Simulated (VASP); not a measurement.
# PdPt in VASP: single point with LDA

Aim: the single point of PdPt with LDA.

Program: VASP 6.6.1. These are calculated values, not measurements. Logs are shortened: lines on timing, memory, paths and dates and some standing lists are left out, and cuts for length are marked.

## (1) The cell of the first run

The cell holds layers a few Å apart, 6 atoms: a = 4.832 Å, b = 4.832 Å, c = 14.620 Å, α = 34.00°, β = 34.00°, γ = 33.27°.

## (2) Single point, LDA

File INCAR:

```
SYSTEM = PdPt
  PREC = Accurate
  ENCUT = 520
  EDIFF = 1E-6
  ISMEAR = -1
  SIGMA = 0.1
  LREAL = .False.
  LASPH = .True.
  NELM = 80
  ALGO = Normal
  ISIF = 2
  LWAVE = .False.
  LCHARG = .False.
  GGA = CA
  NBANDS = 39
```

File KPOINTS:

```
Automatic mesh
0
Gamma
  7 7 3
  0 0 0
```

File POSCAR:

```
PdPt
1.0
    1.3834010000      0.7987070000      4.5603670000
   -1.3834010000      0.7987070000      4.5603670000
    0.0000000000     -5.0384937210     13.7242297599
Pd Pt
3 3
Direct
    0.0000000000      0.0000000000      0.0000000000
    0.0155293785      0.0155293785      0.3219654398
    0.0310587569      0.0310587569      0.6439308795
    0.5077646892      0.5077646892      0.1609827199
    0.5232940677      0.5232940677      0.4829481596
    0.5388234461      0.5388234461      0.8049135994
```

Potentials or basis: VASP PAW LDA potentials, release 64 (Pd, Pt).

Command:

```sh
$ cat potpaw_LDA.64/Pd/POTCAR potpaw_LDA.64/Pt/POTCAR > POTCAR
$ mpirun -np 1 vasp_std > vasp.out
```

OUTCAR:

```text
SYSTEM = PdPt
   PREC = Accurate
   ENCUT = 520
   EDIFF = 1E-6
   ISMEAR = -1
   LREAL = .False.
   LASPH = .True.
   NELM = 80
   ISIF = 2
   GGA = CA

 ion  position               nearest neighbor table
   1  0.000  0.000  0.000-   2 2.77   2 2.77   4 2.78   4 2.78   4 2.78   6 2.90   6 2.90   6 2.90
                             3 2.98   3 2.98
   2  0.016  0.016  0.322-   3 2.77   3 2.77   1 2.77   1 2.77   5 2.78   5 2.78   4 2.78   4 2.78
                             4 2.78   5 2.78
   3  0.031  0.031  0.644-   2 2.77   2 2.77   5 2.78   5 2.78   6 2.78   6 2.78   5 2.78   6 2.78
                             1 2.98   1 2.98
   4  0.508  0.508  0.161-   5 2.77   5 2.77   1 2.78   1 2.78   2 2.78   2 2.78   2 2.78   1 2.78
                             6 2.98   6 2.98
   5  0.523  0.523  0.483-   4 2.77   4 2.77   6 2.77   6 2.77   2 2.78   2 2.78   3 2.78   3 2.78
                             3 2.78   2 2.78
   6  0.539  0.539  0.805-   5 2.77   5 2.77   3 2.78   3 2.78   3 2.78   1 2.90   1 2.90   1 2.90
                             4 2.98   4 2.98

  LATTYP: Found a base centered monoclinic cell.
 ALAT       =     9.2595637147
 B/A-ratio  =     0.2988047909
 C/A-ratio  =     0.8722172219
 COS(beta)  =    -0.4197045369

  Lattice vectors:

 A1 = (  -1.3834010000,  -0.7987070000,  -4.5603670000)
 A2 = (   1.3834010000,  -0.7987070000,  -4.5603670000)
 A3 = (  -0.0000000000,  -6.6359077210,   4.6034957599)

Analysis of symmetry for initial positions (statically):
=====================================================================
 Subroutine PRICEL returns:
 Original cell was already a primitive cell.

 Routine SETGRP: Setting up the symmetry group for a
 base centered monoclinic supercell.

 Subroutine GETGRP returns: Found  2 space group operations
 (whereof  2 operations were pure point group operations)
 out of a pool of  4 trial point group operations.

The static configuration has the point symmetry C_1h.

Analysis of symmetry for dynamics (positions and initial velocities):
=====================================================================
 Subroutine PRICEL returns:
 Original cell was already a primitive cell.

 Routine SETGRP: Setting up the symmetry group for a
 base centered monoclinic supercell.

 Subroutine GETGRP returns: Found  2 space group operations
 (whereof  2 operations were pure point group operations)
 out of a pool of  4 trial point group operations.

The dynamic configuration has the point symmetry C_1h.

 Subroutine INISYM returns: Found  2 space group operations
 (whereof  2 operations are pure point group operations),
 and found     1 'primitive' translations

----------------------------------------------------------------------------------------

                                     Primitive cell

  volume of cell :      93.9025

  direct lattice vectors                    reciprocal lattice vectors
     1.383401000  0.798707000  4.560367000     0.361428104  0.202189548  0.074228630
    -1.383401000  0.798707000  4.560367000    -0.361428104  0.202189548  0.074228630
     0.000000000 -5.038493721 13.724229760     0.000000000 -0.134369441  0.023533591

  length of vectors
     4.832047017  4.832047017 14.619880351     0.420738371  0.420738371  0.136414723

  position of ions in fractional coordinates (direct lattice)
     0.000000000  0.000000000  0.000000000
     0.015529378  0.015529378  0.321965440
     0.031058757  0.031058757  0.643930879
     0.507764689  0.507764689  0.160982720
     0.523294068  0.523294068  0.482948160
     0.538823446  0.538823446  0.804913599

  ion indices of the primitive-cell ions
   primitive index   ion index
                 1           1
                 2           2
                 3           3
                 4           4
                 5           5
                 6           6

----------------------------------------------------------------------------------------

 KPOINTS: Automatic mesh

Automatic generation of k-mesh.
 Grid dimensions read from file:
 generate k-points for:    7    7    3

 Generating k-lattice:

  Cartesian coordinates                     Fractional coordinates (reciprocal lattice)
     0.051632586  0.028884221  0.010604090     0.142857143  0.000000000  0.000000000
    -0.051632586  0.028884221  0.010604090     0.000000000  0.142857143  0.000000000
     0.000000000 -0.044789814  0.007844530     0.000000000  0.000000000  0.333333333

  Length of vectors
     0.060105482  0.060105482  0.045471574

  Shift w.r.t. Gamma in fractional coordinates (k-lattice)
     0.000000000  0.000000000  0.000000000

 Subroutine IBZKPT returns following result:
 ===========================================

 Found     44 irreducible k-points:

 Following reciprocal coordinates:
            Coordinates               Weight
  0.000000  0.000000  0.000000      1.000000
  0.142857 -0.000000  0.000000      4.000000
  0.285714  0.000000 -0.000000      4.000000
  0.428571 -0.000000 -0.000000      4.000000
  0.142857  0.142857  0.000000      2.000000
  0.285714  0.142857 -0.000000      4.000000
[... 16 lines left out ...]
 -0.142857 -0.000000  0.333333      4.000000
  0.142857  0.142857  0.333333      2.000000
 [... further k-points ...]
   k-points           NKPTS =     44   k-points in BZ     NKDIM =     44   number of bands    NBANDS=     39
   number of dos      NEDOS =    301   number of ions     NIONS =      6
   total plane-waves  NPLWV = 145152
   dimension x,y,z NGX =    36 NGY =   36 NGZ =  112
   dimension x,y,z NGXF=    72 NGYF=   72 NGZF=  224
   ions per type =               3   3
   NGX,Y,Z   is equivalent  to a cutoff of  12.39, 12.39, 12.74 a.u.
   NGXF,Y,Z  is equivalent  to a cutoff of  24.77, 24.77, 25.47 a.u.
 SYSTEM =  PdPt
   PREC   = accura    normal or accurate (medium, high low for compatibility)
   ISTART =      0    job   : 0-new  1-cont  2-samecut
   ICHARG =      2    charge: 1-file 2-atom 10-const
   ISPIN  =      1    spin polarized calculation?
   LNONCOLLINEAR =      F non collinear calculations
   LSORBIT =      F    spin-orbit coupling
   LASPH  =      T    aspherical Exc in radial PAW
   ENCUT  =  520.0 eV  38.22 Ry    6.18 a.u.   8.98  8.98 27.18*2*pi/ulx,y,z
   NELM   =     80;   NELMIN=  2; NELMDL= -5     # of ELM steps
   EDIFF  = 0.1E-05   stopping-criterion for ELM
   LREAL  =      F    real-space projection
   EDIFFG = 0.1E-04   stopping-criterion for IOM
   NSW    =      0    number of steps for IOM
   IBRION =     -1    ionic relax: 0-MD 1-quasi-New 2-CG
   NFREE  =      0    steps in history (QN), initial steepest desc. (CG)
   ISIF   =      2    stress and relaxation
   ISYM   =      2    0-nonsym 1-usesym 2-fastsym
   POTIM  = 0.5000    time-step for ionic-motion
   TEBEG  =    0.0;   TEEND  =   0.0 temperature during run
   PSTRESS=    0.0 pullay stress
   NELECT =      60.0000    total number of electrons
   NUPDOWN=      -1.0000    fix difference up-down
   EMIN   =  10.00;   EMAX   =-10.00  energy-range for DOS
   EFERMI =   0.00;   METHOD = LEGACY
   ISMEAR =    -1;   SIGMA  =   0.10  broadening in eV -4-tet -1-fermi 0-gaus
   EFERMI_NEDOS =   21; number of points for ismear=-14 and -15
   IALGO  =     38    algorithm
   IMIX   =      4    mixing-type and parameters
     AMIX     =   0.40;   BMIX     =  1.00
     AMIX_MAG =   1.60;   BMIX_MAG =  1.00
  volume/ion in A,a.u.               =      15.65       105.61
  Fermi-wavevector in a.u.,A,eV,Ry     =   1.410044  2.664598 27.051447  1.988225
  Thomas-Fermi vector in A             =   2.532038
   LORBIT       =      0    0 simple, 1 ext, 2 COOP (PROOUT), +10 PAW based schemes
   GGA     = CA    functional components
   LHFCALC =     F    Hartree Fock is set to
   AEXX    =    0.0000 exact exchange contribution
   IVDW    =     0    specifies the selected vdW correction
   LEPSILON=     F    determine dielectric tensor
   LRPA    =     F    only Hartree local field effects (RPA)
 non-spin polarized calculation
  energy-cutoff  :      520.00
  volume of cell :       93.90
 maximum number of plane-waves:      2545
   NGX = 17   NGY = 17   NGZ = 55

 number of electron      60.0000001 magnetization

 Free energy of the ion-electron system (eV)
  ---------------------------------------------------
  ext. energy  EPLUGINS =         0.00000000
  ---------------------------------------------------
  free energy    TOTEN  =       -41.87990268 eV

  energy without entropy =      -41.51936377  energy(sigma->0) =      -41.69963322

 E-fermi :   9.5246     XC(G=0): -13.3155

 val. band max:        9.5242882257   @ k =  -0.1429   0.1429   0.3333
 cond. band min:       9.5322051003   @ k =   0.4286   0.1429   0.3333
 fundamental gap:      0.0079168747
 Fermi energy:         9.5246252608

 k-point     1 :       0.0000    0.0000    0.0000
  band No.  band energies     occupation
      1       0.9093      2.00000
      2       3.4121      2.00000
      3       3.5503      2.00000
      4       3.7076      2.00000
      5       4.8217      2.00000
      6       4.8283      2.00000
[... 31 lines left out ...]
     38      17.5470      0.00000
     39      17.8290      0.00000

 k-point     2 :       0.1429   -0.0000    0.0000
  band No.  band energies     occupation
      1       1.6085      2.00000
      2       3.4262      2.00000
      3       4.1735      2.00000
      4       4.1972      2.00000
      5       4.9161      2.00000
      6       5.0805      2.00000
[... 31 lines left out ...]
     38      16.9714      0.00000
     39      18.3197      0.00000

 k-point     3 :       0.2857    0.0000   -0.0000
  band No.  band energies     occupation
      1       3.1287      2.00000
      2       3.4116      2.00000
      3       4.4109      2.00000
      4       4.6871      2.00000
      5       4.8277      2.00000
      6       5.0195      2.00000
[... 832 lines left out ...]
 k-point    23 :      -0.1429   -0.0000    0.3333
  band No.  band energies     occupation
      1       2.0746      2.00000
      2       2.5640      2.00000
      3       4.2391      2.00000
      4       4.4256      2.00000
      5       4.8152      2.00000
      6       4.9640      2.00000
[... 31 lines left out ...]
     38      16.8550      0.00000
     39      17.0146      0.00000

 k-point    24 :       0.1429    0.1429    0.3333
  band No.  band energies     occupation
      1       1.0775      2.00000
      2       3.3529      2.00000
      3       3.5013      2.00000
      4       3.7673      2.00000
      5       4.5042      2.00000
      6       4.6982      2.00000
[... 31 lines left out ...]
     38      16.8300      0.00000
     39      18.5406      0.00000

 [... further k-points ...]

------------------------ aborting loop because EDIFF is reached ----------------------------------------

  FORCE on cell =-STRESS in cart. coord.  units (eV):
  Direction    XX          YY          ZZ          XY          YZ          ZX
  --------------------------------------------------------------------------------------
  -------------------------------------------------------------------------------------
  Total       -8.7817862     -9.7865960     -8.7727546      0.0000000     -0.0155683      0.0000000
  in kB     -149.8359681   -166.9801628   -149.6818703      0.0000000     -0.2656291      0.0000000
  external PRESSURE =    -155.4993337 kB  Pullay stress =       0.0000000 kB

 VOLUME and BASIS-vectors are now :
 -----------------------------------------------------------------------------
  energy-cutoff  :      520.00
  volume of cell :       93.90
      direct lattice vectors                 reciprocal lattice vectors
     1.383401000  0.798707000  4.560367000     0.361428104  0.202189548  0.074228630
    -1.383401000  0.798707000  4.560367000    -0.361428104  0.202189548  0.074228630
     0.000000000 -5.038493721 13.724229760     0.000000000 -0.134369441  0.023533591

 POSITION                                       TOTAL-FORCE (eV/Angst)
 -----------------------------------------------------------------------------------
      0.00000      0.00000      0.00000         0.000000      0.739577     -0.158014
      0.00000     -1.59741      4.56037         0.000000      0.075771     -0.032880
      0.00000     -3.19483      9.12073         0.000000     -0.565902      0.020066
      0.00000     -0.00000      6.84055         0.000000      0.611027     -0.014565
      0.00000     -1.59741     11.40092         0.000000     -0.080227      0.022332
      0.00000     -3.19483     15.96128         0.000000     -0.780247      0.163061
 -----------------------------------------------------------------------------------
    total drift:                               -0.000000      0.000023     -0.000043

  FREE ENERGIE OF THE ION-ELECTRON SYSTEM (eV)
  ---------------------------------------------------
  free  energy   TOTEN  =       -41.8799026813 eV

  energy  without entropy=      -41.5193637651  energy(sigma->0) =      -41.69963322
```

Wall time 2.6 min (1 thread of Intel Xeon 6975P-C (Granite Rapids), shared host); peak memory 0.37 GiB.

What came out:

| Property | Result |
| --- | --- |
| Free energy | -41.8799 eV |
| Largest force | 0.797 eV/Å |
| Band gap on the k mesh | zero (bands 30 and 31 overlap by 0.77 eV) |

Forces in eV/Å, atoms in the order of the input:
```
Pd   0.000  0.740 -0.158
Pd   0.000  0.076 -0.033
Pd   0.000 -0.566  0.020
Pt   0.000  0.611 -0.015
Pt   0.000 -0.080  0.022
Pt   0.000 -0.780  0.163
```

Caveat: spin-orbit coupling is left out, which moves the levels of the heavy elements.
